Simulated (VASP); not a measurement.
# LiNbO3 (P1) in VASP: single point with LDA

Aim: the single point of LiNbO3 with LDA.

All numbers are computed with VASP 6.6.1; they aren't measurements. Logs are shortened: lines on timing, memory, paths and dates and some standing lists are left out, and cuts for length are marked.

## Step 1: The cell of the first run

The typed cell holds 20 atoms: a = 5.146 Å, b = 5.146 Å, c = 12.333 Å, α = 54.99°, β = 54.99°, γ = 60.00°.

## Step 2: Single point, LDA (the part above a cut slid along it)

The input, INCAR:

```
SYSTEM = LiNbO3
PREC     = Accurate       ! precision mode
ENCUT    = 520            ! plane-wave cutoff, eV
EDIFF    = 1E-6           ! SCF threshold, eV
ISMEAR   = 0              ! smearing method
SIGMA    = 0.05           ! smearing width, eV
LREAL    = Auto         
LASPH    = .True.         ! aspherical terms in the spheres
NELM     = 100            ! most SCF steps
ALGO     = Normal         ! electronic algorithm
ISIF     = 2              ! what is computed and relaxed
LWAVE    = .False.        ! write WAVECAR
LCHARG   = .False.        ! write CHGCAR
NBANDS   = 84             ! bands
```

The input, KPOINTS:

```
regular mesh
0
Gamma
  5 5 3
  0 0 0
```

The input, POSCAR:

```
LiNbO3
1.0
   -5.1456823027      0.0000000000      0.0000000000
   -2.5728411514     -4.4562915940      0.0000000000
   -7.0750558822     -4.0847854180      9.2395853001
Li Nb O
4 4 12
Direct
   -0.2334678835     -0.2334678835      0.9516722974
    0.5581821165      0.5581821165      0.4516722974
   -0.0441876765     -0.0441876765      0.3815277026
    0.1641623235      0.1641623235      0.8815277026
    0.0588441135      0.0588441135      0.6327748862
    0.8504941135      0.8504941135      0.1327748862
   -0.3364996735     -0.3364996735      0.7004251138
    0.4551503265      0.4551503265      0.2004251138
    0.4218949711      0.6855053689      0.2849167856
   -0.3697550289     -0.1061446311      0.7849167856
    0.0257069912      0.4218949711      0.2849167856
    0.2340569912     -0.3697550289      0.7849167856
    0.6855053689      0.0257069912      0.2849167856
   -0.1061446311      0.2340569912      0.7849167856
    0.8837494689      0.6201390711      0.0482832144
    0.0920994689     -0.1715109289      0.5482832144
    0.2799374488      0.8837494689      0.0482832144
    0.4882874488      0.0920994689      0.5482832144
    0.6201390711      0.2799374488      0.0482832144
   -0.1715109289      0.4882874488      0.5482832144
```

Potentials or basis: VASP PAW LDA potentials, release 64 (Li_sv, Nb_sv, O).

Command:

```sh
$ cat potpaw_LDA.64/Li_sv/POTCAR potpaw_LDA.64/Nb_sv/POTCAR potpaw_LDA.64/O/POTCAR > POTCAR
$ mpirun -np 1 vasp_std > vasp.out
```

OUTCAR:

```text
SYSTEM = LiNbO3
   PREC = Accurate
   ENCUT = 520
   EDIFF = 1E-6
   ISMEAR = 0
   LREAL = Auto
   LASPH = .True.
   NELM = 100
   ISIF = 2

 ion  position               nearest neighbor table
   1  0.767  0.767  0.952-  15 1.30  17 1.99  14 2.19  12 2.19  10 2.19   8 2.42   6 2.79
   2  0.558  0.558  0.452-  20 2.10  16 2.10  18 2.10  13 2.19  11 2.19   9 2.19
   3  0.956  0.956  0.382-  13 2.10   9 2.10  11 2.10  20 2.19  18 2.19  16 2.19
   4  0.164  0.164  0.882-  17 1.95  14 2.10  10 2.10  12 2.10   6 2.44
   5  0.059  0.059  0.633-  16 1.88  20 1.88  18 1.88  14 2.10  12 2.10  10 2.10   7 3.04   7 3.04
                             7 3.04
   6  0.850  0.850  0.133-  15 1.88  19 1.88  17 1.88  13 2.10  11 2.10   9 2.10   4 2.44   1 2.79
                             8 3.04   8 3.04   8 3.04
   7  0.664  0.664  0.700-  10 1.88  14 1.88  12 1.88  20 2.10  18 2.10  16 2.10   5 3.04   5 3.04
                             5 3.04
   8  0.455  0.455  0.200-   9 1.88  13 1.88  11 1.88  19 2.10  17 2.10  15 2.10   1 2.42   6 3.04
                             6 3.04   6 3.04
   9  0.422  0.686  0.285-   8 1.88   3 2.10   6 2.10   2 2.19
  10  0.630  0.894  0.785-   7 1.88   4 2.10   5 2.10   1 2.19
  11  0.026  0.422  0.285-   8 1.88   3 2.10   6 2.10   2 2.19
  12  0.234  0.630  0.785-   7 1.88   4 2.10   5 2.10   1 2.19
  13  0.686  0.026  0.285-   8 1.88   3 2.10   6 2.10   2 2.19
  14  0.894  0.234  0.785-   7 1.88   4 2.10   5 2.10   1 2.19
  15  0.884  0.620  0.048-   1 1.30   6 1.88   8 2.10
  16  0.092  0.828  0.548-   5 1.88   2 2.10   7 2.10   3 2.19
  17  0.280  0.884  0.048-   6 1.88   4 1.95   1 1.99   8 2.10
  18  0.488  0.092  0.548-   5 1.88   2 2.10   7 2.10   3 2.19
  19  0.620  0.280  0.048-   6 1.88   8 2.10
  20  0.828  0.488  0.548-   5 1.88   2 2.10   7 2.10   3 2.19

  LATTYP: Found a base centered monoclinic cell.
 ALAT       =     8.9125831880
 B/A-ratio  =     0.5773502692
 C/A-ratio  =     1.0400365502
 COS(beta)  =    -0.0801574393

  Lattice vectors:

 A1 = (  -5.1456823027,   0.0000000000,   0.0000000000)
 A2 = (  -2.5728411514,  -4.4562915940,   0.0000000000)
 A3 = (   0.6434675719,   0.3715061760,   9.2395853001)

Analysis of symmetry for initial positions (statically):
=====================================================================
 Subroutine PRICEL returns:
 Original cell was already a primitive cell.

 Routine SETGRP: Setting up the symmetry group for a
 base centered monoclinic supercell.

 Subroutine GETGRP returns: Found  1 space group operations
 (whereof  1 operations were pure point group operations)
 out of a pool of  4 trial point group operations.

The static configuration has the point symmetry C_1 .

Analysis of symmetry for dynamics (positions and initial velocities):
=====================================================================
 Subroutine PRICEL returns:
 Original cell was already a primitive cell.

 Routine SETGRP: Setting up the symmetry group for a
 base centered monoclinic supercell.

 Subroutine GETGRP returns: Found  1 space group operations
 (whereof  1 operations were pure point group operations)
 out of a pool of  4 trial point group operations.

The dynamic configuration has the point symmetry C_1 .

 Subroutine INISYM returns: Found  1 space group operations
 (whereof  1 operations are pure point group operations),
 and found     1 'primitive' translations

----------------------------------------------------------------------------------------

                                     Primitive cell

  volume of cell :     211.8698

  direct lattice vectors                    reciprocal lattice vectors
    -5.145682303  0.000000000  0.000000000    -0.194337688  0.112200916 -0.099207194
    -2.572841151 -4.456291594  0.000000000     0.000000000 -0.224401833 -0.099207194
    -7.075055882 -4.084785418  9.239585300     0.000000000  0.000000000  0.108229966

  length of vectors
     5.145682303  5.145682303 12.333362241     0.245353316  0.245353316  0.108229966

  position of ions in fractional coordinates (direct lattice)
     0.766532117  0.766532117  0.951672297
     0.558182116  0.558182116  0.451672297
     0.955812323  0.955812323  0.381527703
     0.164162324  0.164162324  0.881527703
     0.058844114  0.058844114  0.632774886
     0.850494113  0.850494113  0.132774886
[... 12 lines left out ...]
     0.620139071  0.279937449  0.048283214
     0.828489071  0.488287449  0.548283214

  ion indices of the primitive-cell ions
   primitive index   ion index
                 1           1
                 2           2
                 3           3
                 4           4
                 5           5
                 6           6
[... 12 lines left out ...]
                19          19
                20          20

----------------------------------------------------------------------------------------

 KPOINTS: regular mesh

Automatic generation of k-mesh.
 Grid dimensions read from file:
 generate k-points for:    5    5    3

 Generating k-lattice:

  Cartesian coordinates                     Fractional coordinates (reciprocal lattice)
    -0.038867538  0.022440183 -0.019841439     0.200000000  0.000000000 -0.000000000
     0.000000000 -0.044880367 -0.019841439     0.000000000  0.200000000  0.000000000
     0.000000000  0.000000000  0.036076655     0.000000000  0.000000000  0.333333333

  Length of vectors
     0.049070663  0.049070663  0.036076655

  Shift w.r.t. Gamma in fractional coordinates (k-lattice)
     0.000000000  0.000000000  0.000000000

 Subroutine IBZKPT returns following result:
 ===========================================

 Found     38 irreducible k-points:

 Following reciprocal coordinates:
            Coordinates               Weight
  0.000000  0.000000  0.000000      1.000000
  0.200000  0.000000  0.000000      2.000000
  0.000000 -0.200000 -0.000000      2.000000
  0.400000  0.000000  0.000000      2.000000
  0.000000 -0.400000 -0.000000      2.000000
  0.200000  0.200000  0.000000      2.000000
[... 16 lines left out ...]
  0.200000  0.200000  0.333333      2.000000
  0.400000  0.200000  0.333333      2.000000
 [... further k-points ...]
   k-points           NKPTS =     38   k-points in BZ     NKDIM =     38   number of bands    NBANDS=     84
   number of dos      NEDOS =    301   number of ions     NIONS =     20
   total plane-waves  NPLWV = 153600
   dimension x,y,z NGX =    40 NGY =   40 NGZ =   96
   dimension x,y,z NGXF=    80 NGYF=   80 NGZF=  192
   ions per type =               4   4  12
   NGX,Y,Z   is equivalent  to a cutoff of  12.92, 12.92, 12.94 a.u.
   NGXF,Y,Z  is equivalent  to a cutoff of  25.85, 25.85, 25.88 a.u.
 SYSTEM =  LiNbO3
   PREC   = accura    normal or accurate (medium, high low for compatibility)
   ISTART =      0    job   : 0-new  1-cont  2-samecut
   ICHARG =      2    charge: 1-file 2-atom 10-const
   ISPIN  =      1    spin polarized calculation?
   LNONCOLLINEAR =      F non collinear calculations
   LSORBIT =      F    spin-orbit coupling
   LASPH  =      T    aspherical Exc in radial PAW
   ENCUT  =  520.0 eV  38.22 Ry    6.18 a.u.   9.57  9.57 22.93*2*pi/ulx,y,z
   NELM   =    100;   NELMIN=  2; NELMDL= -5     # of ELM steps
   EDIFF  = 0.1E-05   stopping-criterion for ELM
   LREAL  =      T    real-space projection
   EDIFFG = 0.1E-04   stopping-criterion for IOM
   NSW    =      0    number of steps for IOM
   IBRION =     -1    ionic relax: 0-MD 1-quasi-New 2-CG
   NFREE  =      0    steps in history (QN), initial steepest desc. (CG)
   ISIF   =      2    stress and relaxation
   ISYM   =      2    0-nonsym 1-usesym 2-fastsym
   POTIM  = 0.5000    time-step for ionic-motion
   TEBEG  =    0.0;   TEEND  =   0.0 temperature during run
   PSTRESS=    0.0 pullay stress
   NELECT =     136.0000    total number of electrons
   NUPDOWN=      -1.0000    fix difference up-down
   EMIN   =  10.00;   EMAX   =-10.00  energy-range for DOS
   EFERMI =   0.00;   METHOD = LEGACY
   ISMEAR =     0;   SIGMA  =   0.05  broadening in eV -4-tet -1-fermi 0-gaus
   EFERMI_NEDOS =   21; number of points for ismear=-14 and -15
   IALGO  =     38    algorithm
   IMIX   =      4    mixing-type and parameters
     AMIX     =   0.40;   BMIX     =  1.00
     AMIX_MAG =   1.60;   BMIX_MAG =  1.00
  volume/ion in A,a.u.               =      10.59        71.49
  Fermi-wavevector in a.u.,A,eV,Ry     =   1.412206  2.668683 27.134458  1.994326
  Thomas-Fermi vector in A             =   2.533979
   LORBIT       =      0    0 simple, 1 ext, 2 COOP (PROOUT), +10 PAW based schemes
   GGA     = CA    functional components
   LHFCALC =     F    Hartree Fock is set to
   AEXX    =    0.0000 exact exchange contribution
   IVDW    =     0    specifies the selected vdW correction
   LEPSILON=     F    determine dielectric tensor
   LRPA    =     F    only Hartree local field effects (RPA)
 non-spin polarized calculation
 Gauss-broadening in eV      SIGMA  =   0.05
  energy-cutoff  :      520.00
  volume of cell :      211.87
 maximum number of plane-waves:      5755
 NGX is ok and might be reduce to    40
   NGX = 19   NGY = 19   NGZ = 45

 number of electron     136.0000000 magnetization

 Free energy of the ion-electron system (eV)
  ---------------------------------------------------
  ext. energy  EPLUGINS =         0.00000000
  ---------------------------------------------------
  free energy    TOTEN  =      -170.59682924 eV

  energy without entropy =     -170.59682924  energy(sigma->0) =     -170.59682924

 E-fermi :   3.4734     XC(G=0): -11.2577

 val. band max:        3.1885753064   @ k =   0.4000   0.4000   0.3333
 cond. band min:       6.8605054991   @ k =   0.4000   0.4000   0.0000
 fundamental gap:      3.6719301927
 Fermi energy:         3.4734075715

 k-point     1 :       0.0000    0.0000    0.0000
  band No.  band energies     occupation
      1     -50.5816      2.00000
      2     -50.4767      2.00000
      3     -50.4495      2.00000
      4     -50.3456      2.00000
      5     -38.7039      2.00000
      6     -38.0702      2.00000
[... 72 lines left out ...]
     79       8.3559      0.00000
[... 1908 lines left out ...]
     79       8.5553      0.00000
     80       8.6057      0.00000

 [... further k-points ...]

 [bands above 80 left out]

------------------------ aborting loop because EDIFF is reached ----------------------------------------

  FORCE on cell =-STRESS in cart. coord.  units (eV):
  Direction    XX          YY          ZZ          XY          YZ          ZX
  --------------------------------------------------------------------------------------
  -------------------------------------------------------------------------------------
  Total        8.0626500      0.5422888     15.9774602     -0.6266082      2.4477694     -7.0823176
  in kB       60.9704416      4.1008336    120.8229064     -4.7384641     18.5102394    -53.5570851
  external PRESSURE =      61.9647272 kB  Pullay stress =       0.0000000 kB

 VOLUME and BASIS-vectors are now :
 -----------------------------------------------------------------------------
  energy-cutoff  :      520.00
  volume of cell :      211.87
      direct lattice vectors                 reciprocal lattice vectors
    -5.145682303  0.000000000  0.000000000    -0.194337688  0.112200916 -0.099207194
    -2.572841151 -4.456291594  0.000000000     0.000000000 -0.224401833 -0.099207194
    -7.075055882 -4.084785418  9.239585300     0.000000000  0.000000000  0.108229966

 POSITION                                       TOTAL-FORCE (eV/Angst)
 -----------------------------------------------------------------------------------
    -12.64963     -7.30327      8.79306         9.374548     -2.565551    -11.100320
     -7.50395     -4.33241      4.17326        -0.002186     -0.000899      0.034305
    -10.07679     -5.81784      3.52516         0.000774     -0.003746      0.003061
     -7.50395     -4.33241      8.14495        -0.563803     -0.443779     -1.785711
     -4.93111     -2.84698      5.84658         0.048808      0.048262      0.114726
     -7.50395     -4.33241      1.22678         0.217109     -0.394884      2.350461
[... 12 lines left out ...]
     -4.25288     -1.44471      0.44612        -1.073121      0.512868      0.112087
     -9.39856     -4.41557      5.06591         0.025607     -0.022612     -0.057240
 -----------------------------------------------------------------------------------
    total drift:                               -0.002435      0.005525     -0.015228

  FREE ENERGIE OF THE ION-ELECTRON SYSTEM (eV)
  ---------------------------------------------------
  free  energy   TOTEN  =      -170.5968292423 eV

  energy  without entropy=     -170.5968292423  energy(sigma->0) =     -170.59682924
```

Wall time 15 min (1 thread of Intel Xeon 6975P-C (Granite Rapids), shared host); peak memory 0.57 GiB.

Results:

- Free energy: -170.5968 eV
- Largest force: 14.754 eV/Å
- Band gap on the k mesh: 3.67 eV (least direct gap 3.68 eV)

Forces on the atoms (eV/Å):
```
Li    9.375  -2.566 -11.100
Li   -0.002  -0.001   0.034
Li    0.001  -0.004   0.003
Li   -0.564  -0.444  -1.786
Nb    0.049   0.048   0.115
Nb    0.217  -0.395   2.350
Nb   -0.025  -0.096   0.284
Nb    0.648   0.572   1.172
O    -0.081   0.016  -0.060
O     0.136   0.031  -0.315
O    -0.097  -0.025   0.029
O     0.106   0.179  -0.102
O     0.008  -0.006   0.038
O    -0.156   0.198   0.108
O    -8.828   1.856   9.366
O     0.009   0.070  -0.078
O     0.296   0.099  -0.057
O    -0.044  -0.023  -0.056
O    -1.073   0.513   0.112
O     0.026  -0.023  -0.057
```

Caveat: the cell differs from its parent crystal (the part above a cut slid along it); the cutoff is under 1.25 times the usual one of these potentials, so pressure, stress and relaxed cells hold a basis-set (Pulay) error; atoms lie so close that the PAW spheres overlap strongly, which falsifies energies and pressures; forces of over 1 eV/Å act on the atoms, so gaps and moduli don't describe the material at rest. A k mesh can miss the band edges.
